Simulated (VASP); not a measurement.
Wanted: the native input for a VASP 6.6.1 run.

- Task: single point
- Functional: PBE
- Potentials or basis: VASP PAW PBE potentials, release 64 (Zn, Cd, Se)
- Cutoff: 500 eV
- k mesh: 5 × 5 × 2
- Occupations: gaussian, width 0.2 eV
- Spin: no spin polarisation
- Dipole correction: no
- Further INCAR settings: ALGO = Normal; EDIFF = 1e-06; NBANDS = 42

The structure of Zn2Cd3Se lies in POSCAR:

```
Zn2Cd3Se
1.0
    3.3928618568      0.0000000000      0.0000000000
    0.0000000000      3.3928618568      0.0000000000
    0.0000000000      0.0000000000     10.8958328612
Zn Cd Se
2 3 1
Direct
    0.0000000000      0.0000000000      0.3408446753
    0.0000000000      0.0000000000      0.6591553247
    0.5000000000      0.5000000000      0.1784665872
    0.5000000000      0.5000000000      0.5000000000
    0.5000000000      0.5000000000      0.8215334128
    0.0000000000      0.0000000000      0.0000000000
```

The cell was generated, and may not be a known phase.

These files were run (other wordings do the same):

INCAR

```
SYSTEM = Zn2Cd3Se
ALGO     = Normal         ! electronic algorithm
EDIFF    = 1E-6           ! SCF threshold, eV
ENCUT    = 500            ! plane-wave cutoff, eV
GGA      = PE             ! functional
GGA_COMPAT= .FALSE.      
ISIF     = 2              ! what is computed and relaxed
ISMEAR   = 0              ! smearing method
LASPH    = .TRUE.         ! aspherical terms in the spheres
LCHARG   = .FALSE.        ! write CHGCAR
LREAL    = .FALSE.        ! projectors in reciprocal space
LWAVE    = .FALSE.        ! write WAVECAR
NBANDS   = 42             ! bands
NELM     = 120            ! most SCF steps
PREC     = Accurate       ! precision mode
SIGMA    = 0.2            ! smearing width, eV
```

KPOINTS

```
k-points
0
G
  5 5 2
  0 0 0
```

Potentials or basis: VASP PAW PBE potentials, release 64 (Zn, Cd, Se).

The run is started by

```sh
$ cat potpaw_PBE.64/Zn/POTCAR potpaw_PBE.64/Cd/POTCAR potpaw_PBE.64/Se/POTCAR > POTCAR
$ mpirun -np 1 vasp_std > vasp.out
```

It gave:

```json
{"Pressure": "0.1 GPa", "Largest force": "0.033 eV/Å", "Band gap on the k mesh": "zero (bands 33 and 34 overlap by 1.80 eV)"}
```

Caveat: the k points lie up to 0.37 Å⁻¹ apart, too coarse for converged energies and pressures of a metal.

Run time: 65 s on 1 thread of Intel Xeon 8481C, with other jobs on the host, peak memory 0.26 GiB.
